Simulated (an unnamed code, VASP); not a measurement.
**Two plane-wave programs on Ge2Sb2Te5**

```
Ge Sb Te
1.0
     4.33400    0.00000    0.00000
    -2.16700    3.75335    0.00000
     0.00000    0.00000   18.09760
Ge Sb Te
2 2 5
Direct
  0.00000 0.00000 0.33132
  0.00000 0.00000 0.66868
  0.33333 0.66667 0.11210
  0.66667 0.33333 0.88790
  0.00000 0.00000 0.00000
  0.33333 0.66667 0.79143
  0.66667 0.33333 0.20857
  0.33333 0.66667 0.40960
  0.66667 0.33333 0.59040
```

Alike in both runs: task single point; functional PBE; k mesh 9 × 9 × 2; occupations gaussian, width 0.03 eV; no spin polarisation.

```csv
,VASP,unnamed code
version,VASP 6.6.1,unnamed code
potentials or method,"VASP PAW PBE potentials, release 64 (Ge_d, Sb, Te)","scalar-relativistic, plane waves, PAW"
plane-wave cutoff (eV),500,420
valence electrons in the cell,68,138
```

|  | VASP | unnamed code | unnamed code less VASP |
| --- | --- | --- | --- |
| gap on the k mesh at the Fermi level (eV) | 0.19 | 0.20 | +0.008 |
| least direct gap on the mesh (eV) | 0.24 | 0.25 | +0.007 |
| pressure (GPa) | -1.5 | -1.4 | +0.02 |
| traceless stress, the component that is largest in VASP (GPa) | 0.41 | 0.41 | +0.003 |
| rms of the force components (eV/Å) | 0.059 | 0.065 | +0.0068 |

Atom by atom the forces differ by 0.007 eV/Å (rms over components). VASP's potentials hold 68 valence electrons a cell and the unnamed code's 138, so a difference there can come from the potentials and not from the codes.

Spin-orbit coupling is off throughout.

Cost of the runs:

|  | VASP | unnamed code |
| --- | --- | --- |
| wall time | not given | 7.7 s |
| run on | 1 core | 2 threads |
| processor | virtual AMD Turin | Intel Xeon 6975P-C (Granite Rapids) |
| launch command | `mpirun -np 1 vasp_std > vasp.out` | `dft run input.yaml --threads 2 --pin off --max-ram 4096MiB --backend cpu --events-out ev --progress --plain --runs-dir out` |

Each time is that of a single run on a shared host, so it is rough. A time includes anything else that the run computed. The unnamed code was a development build.
